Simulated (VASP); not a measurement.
Wanted: the native input for a VASP 6.6.1 run.

| Item | Value |
| --- | --- |
| Task | single point |
| Functional | PBE |
| Potentials or basis | VASP PAW PBE potentials, release 64 (K_sv) |
| Cutoff | 520 eV |
| k mesh | 3 × 3 × 3 |
| Occupations | gaussian, width 0.1 eV |
| Spin | no spin polarisation |
| Dipole correction | no |
| Further INCAR settings | ALGO = Fast; EDIFF = 1e-06; NBANDS = 36 |

The structure of K lies in POSCAR:

```
K
1.0
    8.9760203636      5.1823077732      1.6067085000
   -8.9760203636      5.1823077732      1.6067085000
    0.0000000000    -10.3646155463      1.6067085001
K
6
Direct
    0.4422350087      0.2441495021      0.0325090241
    0.0325090241      0.4422350087      0.2441495021
    0.2441495021      0.0325090241      0.4422350087
    0.5577649913      0.7558504979      0.9674909759
    0.9674909759      0.5577649913      0.7558504979
    0.7558504979      0.9674909759      0.5577649913
```

The input as run:

INCAR

```
SYSTEM = K
  PREC = Accurate
  ENCUT = 520
  EDIFF = 1E-6
  ISMEAR = 0
  SIGMA = 0.1
  LREAL = .FALSE.
  LASPH = .TRUE.
  NELM = 60
  ALGO = Fast
  ISIF = 2
  LWAVE = .FALSE.
  LCHARG = .FALSE.
  GGA = PE
  NBANDS = 36
```

KPOINTS

```
Automatic mesh
0
G
  3 3 3
  0 0 0
```

Potentials or basis: VASP PAW PBE potentials, release 64 (K_sv).

Launch:

```sh
$ cat potpaw_PBE.64/K_sv/POTCAR > POTCAR
$ mpirun -np 1 vasp_std > vasp.out
```

It gave:

The pressure is 0.2 GPa. The largest force is 0.023 eV/Å and the band gap on the k mesh is zero (bands 27 and 28 overlap by 0.56 eV).

Caveat: the k points lie up to 0.45 Å⁻¹ apart, too coarse for converged energies and pressures of a metal.

It took 3.9 min on 1 thread of Intel(R) Xeon(R) 6975P-C (Granite Rapids), on a shared host, peak memory 0.92 GiB.
